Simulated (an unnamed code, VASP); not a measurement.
Two plane-wave programs on Ba2Ir

```
Ba Ir
1.0
     5.37734    0.00000    0.00000
    -2.68867    4.65692    0.00000
     0.00000    0.00000    3.36798
Ba Ir
2 1
Cartesian
  0.0000 3.1046 1.6840
  2.6887 1.5523 1.6840
  0.0000 0.0000 0.0000
```

Alike in both runs: task relaxation of cell and atoms; functional PBE; k mesh 6 × 6 × 6; occupations gaussian, width 0.1 eV; no spin polarisation.

```csv
,VASP,unnamed code
version,VASP 6.6.1,unnamed code
potentials or method,"VASP PAW PBE potentials, release 64 (Ba_sv, Ir)","scalar-relativistic, plane waves, PAW"
plane-wave cutoff (eV),600,420
valence electrons in the cell,29,37
```

VASP gave:

| Quantity | Value |
| --- | --- |
| gap on the k mesh at the Fermi level, each at its own relaxed structure (eV) | none |
| relaxed volume (Å³/atom) | 29.20 |
| relaxed length of the cell vector where the two differ most in proportion (Å) | 3.382 |

Q: What did the unnamed code give for the same quantities?

A: gap on the k mesh at the Fermi level, each at its own relaxed structure (eV): none; relaxed volume (Å³/atom): 28.02; relaxed length of the cell vector where the two differ most in proportion (Å): 3.325.

A gap of «none» marks a metal or a gap that the smearing closes. VASP's potentials hold 29 valence electrons a cell and the unnamed code's 37, so a difference there can come from the potentials and not from the codes.

Neither program's run includes spin-orbit coupling.

Run times:

- unnamed code: 10 s of wall time on 1 thread of an Arm Neoverse V2, started by `dft run input.yaml --threads 1 --pin off --max-ram 2560MiB --backend cpu --events-out ev --progress --plain --runs-dir out`.

Each run was timed once on a shared host, so it is rough. The unnamed code's time covers its whole relaxation, of 3 steps. The unnamed code was a development build. These times show the scale of the cost.
